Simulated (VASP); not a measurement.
# La2NbO5 (P6/mmm) in VASP: single point with PBE

Aim: the single point of La2NbO5 with PBE.

Program: VASP 6.6.1. These are calculated values, not measurements. Logs are shortened: lines on timing, memory, paths and dates and some standing lists are left out, and cuts for length are marked.

## 1. The cell of the first run

Symmetry: P6/mmm, No. 191, hexagonal system. The conventional cell has a = 3.790 Å, b = 3.790 Å, c = 9.787 Å, α = 90.00°, β = 90.00°, γ = 120.00°. La (site symmetry 6mm) has 7 O at 2.18 to 2.60 Å and 1 Nb at 2.71 Å within 2.9 Å. Nb (site symmetry 6/mmm) has 12 O at 2.55 Å and 2 La at 2.71 Å within 3.4 Å. O (site symmetry 3m) has 4 O at 2.19 to 2.62 Å and 3 Nb at 2.55 Å and 3 La at 2.60 Å within 2.9 Å. Within 2.9 Å of O (site symmetry 6/mmm) lie 2 La at 2.18 Å.

The cell was generated, and may not be a known phase.

## 2. Single point, PBE

Contents of INCAR:

```
SYSTEM = La2NbO5
ALGO = Normal
EDIFF = 1E-6
ENCUT = 600
GGA = PE
GGA_COMPAT = .FALSE.
ISIF = 2
ISMEAR = 0
LASPH = .TRUE.
LCHARG = .FALSE.
LMAXMIX = 6
LREAL = .FALSE.
LWAVE = .FALSE.
NBANDS = 42
NELM = 200
PREC = Accurate
SIGMA = 0.15
```

Contents of KPOINTS:

```
k-points
0
G
  3 3 2
  0 0 0
```

Contents of POSCAR:

```
La2NbO5
1.0
    3.7902809005      0.0000000025      0.0000000000
   -1.8951404524      3.2824795460      0.0000000000
    0.0000000000      0.0000000000      9.7866271323
La Nb O
2 1 5
Direct
    0.0000000000      0.0000000000      0.7772311683
    0.0000000000      0.0000000000      0.2227688317
    0.0000000000      0.0000000000      0.5000000000
    0.3333333333      0.6666666667      0.6339327046
    0.3333333333      0.6666666667      0.3660672954
    0.6666666667      0.3333333333      0.3660672954
    0.6666666667      0.3333333333      0.6339327046
    0.0000000000      0.0000000000      0.0000000000
```

Potentials or basis: VASP PAW PBE potentials, release 64 (La, Nb_sv, O).

Launch:

```sh
cat potpaw_PBE.64/La/POTCAR potpaw_PBE.64/Nb_sv/POTCAR potpaw_PBE.64/O/POTCAR > POTCAR
mpirun -np 1 vasp_std > vasp.out
```

OUTCAR:

```text
SYSTEM = La2NbO5
   EDIFF = 1E-6
   ENCUT = 600
   GGA = PE
   ISIF = 2
   ISMEAR = 0
   LASPH = .TRUE.
   LREAL = .FALSE.
   NELM = 200
   PREC = Accurate

 ion  position               nearest neighbor table
   1  0.000  0.000  0.777-   8 2.18   7 2.60   4 2.60   4 2.60   7 2.60   7 2.60   4 2.60   3 2.71

   2  0.000  0.000  0.223-   8 2.18   6 2.60   5 2.60   5 2.60   6 2.60   6 2.60   5 2.60   3 2.71

   3  0.000  0.000  0.500-   1 2.71   2 2.71
   4  0.333  0.667  0.634-   1 2.60   1 2.60   1 2.60
   5  0.333  0.667  0.366-   2 2.60   2 2.60   2 2.60
   6  0.667  0.333  0.366-   2 2.60   2 2.60   2 2.60
   7  0.667  0.333  0.634-   1 2.60   1 2.60   1 2.60
   8  0.000  0.000  0.000-   1 2.18   2 2.18

  LATTYP: Found a hexagonal cell.
 ALAT       =     3.7902809005
 C/A-ratio  =     2.5820321473

  Lattice vectors:

 A1 = (   3.7902809005,   0.0000000025,   0.0000000000)
 A2 = (  -1.8951404524,   3.2824795460,   0.0000000000)
 A3 = (   0.0000000000,   0.0000000000,   9.7866271323)

Analysis of symmetry for initial positions (statically):
=====================================================================
 Subroutine PRICEL returns:
 Original cell was already a primitive cell.

 Routine SETGRP: Setting up the symmetry group for a
 hexagonal supercell.

 Subroutine GETGRP returns: Found 24 space group operations
 (whereof 24 operations were pure point group operations)
 out of a pool of 24 trial point group operations.

The static configuration has the point symmetry D_6h.

Analysis of symmetry for dynamics (positions and initial velocities):
=====================================================================
 Subroutine PRICEL returns:
 Original cell was already a primitive cell.

 Routine SETGRP: Setting up the symmetry group for a
 hexagonal supercell.

 Subroutine GETGRP returns: Found 24 space group operations
 (whereof 24 operations were pure point group operations)
 out of a pool of 24 trial point group operations.

The dynamic configuration has the point symmetry D_6h.

 Subroutine INISYM returns: Found 24 space group operations
 (whereof 24 operations are pure point group operations),
 and found     1 'primitive' translations

----------------------------------------------------------------------------------------

                                     Primitive cell

  volume of cell :     121.7605

  direct lattice vectors                    reciprocal lattice vectors
     3.790280900  0.000000003  0.000000000     0.263832688  0.152323874  0.000000000
    -1.895140452  3.282479546  0.000000000    -0.000000000  0.304647747  0.000000000
     0.000000000  0.000000000  9.786627132     0.000000000  0.000000000  0.102180249

  length of vectors
     3.790280900  3.790280900  9.786627132     0.304647747  0.304647747  0.102180249

  position of ions in fractional coordinates (direct lattice)
     0.000000000  0.000000000  0.777231168
     0.000000000  0.000000000  0.222768832
     0.000000000  0.000000000  0.500000000
     0.333333333  0.666666667  0.633932705
     0.333333333  0.666666667  0.366067295
     0.666666667  0.333333333  0.366067295
     0.666666667  0.333333333  0.633932705
     0.000000000  0.000000000  0.000000000

  ion indices of the primitive-cell ions
   primitive index   ion index
                 1           1
                 2           2
                 3           3
                 4           4
                 5           5
                 6           6
                 7           7
                 8           8

----------------------------------------------------------------------------------------

 KPOINTS: k-points

Automatic generation of k-mesh.
 Grid dimensions read from file:
 generate k-points for:    3    3    2

 Generating k-lattice:

  Cartesian coordinates                     Fractional coordinates (reciprocal lattice)
     0.087944229  0.050774625  0.000000000     0.333333333  0.000000000  0.000000000
    -0.000000000  0.101549249  0.000000000     0.000000000  0.333333333  0.000000000
     0.000000000  0.000000000  0.051090125     0.000000000  0.000000000  0.500000000

  Length of vectors
     0.101549249  0.101549249  0.051090125

  Shift w.r.t. Gamma in fractional coordinates (k-lattice)
     0.000000000  0.000000000  0.000000000

 Subroutine IBZKPT returns following result:
 ===========================================

 Found      6 irreducible k-points:

 Following reciprocal coordinates:
            Coordinates               Weight
  0.000000  0.000000  0.000000      1.000000
  0.333333  0.000000  0.000000      6.000000
  0.333333  0.333333  0.000000      2.000000
  0.000000  0.000000  0.500000      1.000000
  0.333333  0.000000  0.500000      6.000000
  0.333333  0.333333  0.500000      2.000000
   k-points           NKPTS =      6   k-points in BZ     NKDIM =      6   number of bands    NBANDS=     42
   number of dos      NEDOS =    301   number of ions     NIONS =      8
   total plane-waves  NPLWV =  72000
   dimension x,y,z NGX =    30 NGY =   30 NGZ =   80
   dimension x,y,z NGXF=    60 NGYF=   60 NGZF=  160
   ions per type =               2   1   5
   NGX,Y,Z   is equivalent  to a cutoff of  13.16, 13.16, 13.59 a.u.
   NGXF,Y,Z  is equivalent  to a cutoff of  26.32, 26.32, 27.18 a.u.
 SYSTEM =  La2NbO5
   PREC   = accura    normal or accurate (medium, high low for compatibility)
   ISTART =      0    job   : 0-new  1-cont  2-samecut
   ICHARG =      2    charge: 1-file 2-atom 10-const
   ISPIN  =      1    spin polarized calculation?
   LNONCOLLINEAR =      F non collinear calculations
   LSORBIT =      F    spin-orbit coupling
   LASPH  =      T    aspherical Exc in radial PAW
   ENCUT  =  600.0 eV  44.10 Ry    6.64 a.u.   7.57  7.57 19.55*2*pi/ulx,y,z
   NELM   =    200;   NELMIN=  2; NELMDL= -5     # of ELM steps
   EDIFF  = 0.1E-05   stopping-criterion for ELM
   LREAL  =      F    real-space projection
   EDIFFG = 0.1E-04   stopping-criterion for IOM
   NSW    =      0    number of steps for IOM
   IBRION =     -1    ionic relax: 0-MD 1-quasi-New 2-CG
   NFREE  =      0    steps in history (QN), initial steepest desc. (CG)
   ISIF   =      2    stress and relaxation
   ISYM   =      2    0-nonsym 1-usesym 2-fastsym
   POTIM  = 0.5000    time-step for ionic-motion
   TEBEG  =    0.0;   TEEND  =   0.0 temperature during run
   PSTRESS=    0.0 pullay stress
   NELECT =      65.0000    total number of electrons
   NUPDOWN=      -1.0000    fix difference up-down
   EMIN   =  10.00;   EMAX   =-10.00  energy-range for DOS
   EFERMI =   0.00;   METHOD = LEGACY
   ISMEAR =     0;   SIGMA  =   0.15  broadening in eV -4-tet -1-fermi 0-gaus
   EFERMI_NEDOS =   21; number of points for ismear=-14 and -15
   IALGO  =     38    algorithm
   IMIX   =      4    mixing-type and parameters
     AMIX     =   0.40;   BMIX     =  1.00
     AMIX_MAG =   1.60;   BMIX_MAG =  1.00
  volume/ion in A,a.u.               =      15.22       102.71
  Fermi-wavevector in a.u.,A,eV,Ry     =   1.328038  2.509628 23.996386  1.763685
  Thomas-Fermi vector in A             =   2.457305
   LORBIT       =      0    0 simple, 1 ext, 2 COOP (PROOUT), +10 PAW based schemes
   GGA     = PE    functional components
   LHFCALC =     F    Hartree Fock is set to
   AEXX    =    0.0000 exact exchange contribution
   IVDW    =     0    specifies the selected vdW correction
   LEPSILON=     F    determine dielectric tensor
   LRPA    =     F    only Hartree local field effects (RPA)
 non-spin polarized calculation
 Gauss-broadening in eV      SIGMA  =   0.15
  energy-cutoff  :      600.00
  volume of cell :      121.76
 maximum number of plane-waves:      4074
 NGX is ok and might be reduce to    30

 number of electron      65.0000025 magnetization

 Free energy of the ion-electron system (eV)
  ---------------------------------------------------
  ext. energy  EPLUGINS =         0.00000000
  ---------------------------------------------------
  free energy    TOTEN  =       -57.79510808 eV

  energy without entropy =      -57.73101184  energy(sigma->0) =      -57.76305996

 E-fermi :   7.9055     XC(G=0): -10.4751

 val. band max:        7.8860914805   @ k =   0.3333   0.0000   0.5000
 cond. band min:       7.9784841165   @ k =   0.3333   0.3333   0.5000
 fundamental gap:      0.0923926360
 Fermi energy:         7.9054825082

 k-point     1 :       0.0000    0.0000    0.0000
  band No.  band energies     occupation
      1     -48.5725      2.00000
      2     -24.8560      2.00000
      3     -24.5857      2.00000
      4     -24.5857      2.00000
      5     -24.2775      2.00000
      6     -23.8333      2.00000
[... 34 lines left out ...]
     41      10.6120      0.00000
     42      10.6243      0.00000

 k-point     2 :       0.3333    0.0000    0.0000
  band No.  band energies     occupation
      1     -48.5684      2.00000
      2     -24.7897      2.00000
      3     -24.6590      2.00000
      4     -24.6008      2.00000
      5     -24.1639      2.00000
      6     -23.7696      2.00000
[... 34 lines left out ...]
     41      10.6426      0.00000
     42      10.7840      0.00000

 k-point     3 :       0.3333    0.3333    0.0000
  band No.  band energies     occupation
      1     -48.5663      2.00000
      2     -24.7577      2.00000
      3     -24.6515      2.00000
      4     -24.6515      2.00000
      5     -24.1062      2.00000
      6     -23.7352      2.00000
[... 34 lines left out ...]
     41      10.3524      0.00000
     42      10.5560      0.00000

 k-point     4 :       0.0000    0.0000    0.5000
  band No.  band energies     occupation
      1     -48.5725      2.00000
      2     -24.8643      2.00000
      3     -24.5857      2.00000
      4     -24.5857      2.00000
      5     -24.2503      2.00000
      6     -23.8532      2.00000
[... 34 lines left out ...]
     41      10.5721      0.00000
     42      10.7011      0.00000

 k-point     5 :       0.3333    0.0000    0.5000
  band No.  band energies     occupation
      1     -48.5684      2.00000
      2     -24.7969      2.00000
      3     -24.6590      2.00000
      4     -24.6008      2.00000
      5     -24.1366      2.00000
      6     -23.7905      2.00000
[... 34 lines left out ...]
     41      10.5526      0.00000
     42      10.7643      0.00000

 k-point     6 :       0.3333    0.3333    0.5000
  band No.  band energies     occupation
      1     -48.5663      2.00000
      2     -24.7644      2.00000
      3     -24.6515      2.00000
      4     -24.6515      2.00000
      5     -24.0789      2.00000
      6     -23.7566      2.00000
[... 34 lines left out ...]
     41      10.3062      0.00000
     42      10.5824      0.00000

------------------------ aborting loop because EDIFF is reached ----------------------------------------

  FORCE on cell =-STRESS in cart. coord.  units (eV):
  Direction    XX          YY          ZZ          XY          YZ          ZX
  --------------------------------------------------------------------------------------
  -------------------------------------------------------------------------------------
  Total       -0.1690092     -0.1690092     -0.1826957     -0.0000000      0.0000000     -0.0000000
  in kB       -2.2238963     -2.2238963     -2.4039884     -0.0000000      0.0000000     -0.0000000
  external PRESSURE =      -2.2839270 kB  Pullay stress =       0.0000000 kB

 VOLUME and BASIS-vectors are now :
 -----------------------------------------------------------------------------
  energy-cutoff  :      600.00
  volume of cell :      121.76
      direct lattice vectors                 reciprocal lattice vectors
     3.790280900  0.000000003  0.000000000     0.263832688  0.152323874  0.000000000
    -1.895140452  3.282479546  0.000000000    -0.000000000  0.304647747  0.000000000
     0.000000000  0.000000000  9.786627132     0.000000000  0.000000000  0.102180249

 POSITION                                       TOTAL-FORCE (eV/Angst)
 -----------------------------------------------------------------------------------
      0.00000      0.00000      7.60647         0.000000      0.000000     -0.006003
      0.00000      0.00000      2.18016         0.000000      0.000000      0.006003
      0.00000      0.00000      4.89331         0.000000      0.000000      0.000000
     -0.00000      2.18832      6.20406         0.000000      0.000000      0.009258
     -0.00000      2.18832      3.58256         0.000000     -0.000000     -0.009258
      1.89514      1.09416      3.58256        -0.000000     -0.000000     -0.009258
      1.89514      1.09416      6.20406        -0.000000      0.000000      0.009258
      0.00000      0.00000      0.00000         0.000000      0.000000      0.000000
 -----------------------------------------------------------------------------------
    total drift:                               -0.000000      0.000000      0.000000

  FREE ENERGIE OF THE ION-ELECTRON SYSTEM (eV)
  ---------------------------------------------------
  free  energy   TOTEN  =       -57.7951080798 eV

  energy  without entropy=      -57.7310118424  energy(sigma->0) =      -57.76305996
```

Run time: 1.9 min. Hardware: 1 thread of Intel Xeon (Emerald Rapids), shared host; peak memory 0.26 GiB.

Results:

```yaml
Free_energy: -57.7951 eV
Pressure: -0.2 GPa
Largest_force: 0.009 eV/Å
Band_gap_on_the_k_mesh: zero (an odd number of electrons rules out a gap without spin polarisation)
```

Forces in eV/Å, atoms in the order of the input:
```
La   0.000  0.000 -0.006
La   0.000  0.000  0.006
Nb   0.000  0.000  0.000
O    0.000  0.000  0.009
O    0.000  0.000 -0.009
O    0.000  0.000 -0.009
O    0.000  0.000  0.009
O    0.000  0.000  0.000
```

Levels at points of the mesh, in eV from the Fermi level:
| k point | band 30 | band 31 | band 32 | band 33 | band 34 | band 35 | band 36 | band 37 |
| --- | --- | --- | --- | --- | --- | --- | --- | --- |
| (0.00, 0.00, 0.00) | -1.71 | -1.71 | -1.66 | -1.01 | 0.25 | 0.81 | 0.81 | 1.89 |
| (0.00, 0.00, 0.50) | -1.91 | -1.91 | -1.66 | -0.21 | 0.57 | 0.82 | 0.82 | 1.38 |

Caveat: the k points lie up to 0.64 Å⁻¹ apart, too coarse for converged energies and pressures of a metal; spin-orbit coupling is left out, which moves the levels of the heavy elements; an odd number of electrons without spin polarisation forces a metal; a magnetic or distorted state may lie lower.

The gap in the log of VASP goes by the Fermi energy; the results here count the filled bands.